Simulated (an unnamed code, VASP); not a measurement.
CaSc2N2 in VASP and in the unnamed code

```
CELL_PARAMETERS angstrom
6.52565 0.00000 0.00000
0.00000 6.52565 0.00000
0.00000 0.00000 3.74413
ATOMIC_POSITIONS crystal
Ca 0.00000 0.00000 0.00000
Ca 0.50000 0.50000 0.00000
Sc 0.17836 0.67836 0.50000
Sc 0.32164 0.17836 0.50000
Sc 0.82164 0.32164 0.50000
Sc 0.67836 0.82164 0.50000
N 0.37868 0.87868 0.00000
N 0.12132 0.37868 0.00000
N 0.62132 0.12132 0.00000
N 0.87868 0.62132 0.00000
```

Alike in both runs: task relaxation of cell and atoms; functional PBE; k mesh 4 × 4 × 4; occupations gaussian, width 0.1 eV; no spin polarisation.

```csv
,VASP,unnamed code
version,VASP 6.6.1,unnamed code
potentials or method,"VASP PAW PBE potentials, release 64 (Ca_sv, Sc_sv, N)","scalar-relativistic, plane waves, PAW"
plane-wave cutoff (eV),600,420
valence electrons in the cell,84,84
```

The unnamed code gave:

| Item | Value |
| --- | --- |
| gap on the k mesh at the Fermi level, each at its own relaxed structure (eV) | none |
| relaxed volume (Å³/atom) | 13.59 |
| relaxed length of the cell vector where the two differ most in proportion (Å) | 6.454 |

Which values does VASP return?

gap on the k mesh at the Fermi level, each at its own relaxed structure (eV): none; relaxed volume (Å³/atom): 13.62; relaxed length of the cell vector where the two differ most in proportion (Å): 6.461.

A gap of «none» marks a metal or a gap that the smearing closes.

The k mesh is coarse, so the values compare programs but aren't converged.

How long it took:

|  | VASP | unnamed code |
| --- | --- | --- |
| wall time | not given | 153 s |
| run on | 1 core | 1 thread |
| processor | Intel Xeon 6975P-C (Granite Rapids) | Arm Neoverse N1 |
| launch command | `mpirun -np 1 vasp_std > vasp.out` | `dft run input.yaml --threads 1 --pin off --max-ram 2560MiB --backend cpu --events-out ev --progress --plain --runs-dir out` |

Each run was timed once on a host shared with other jobs, which can slow it. The unnamed code's time covers its whole relaxation, of 8 steps. The unnamed code was a development build. These times show the scale of the cost.
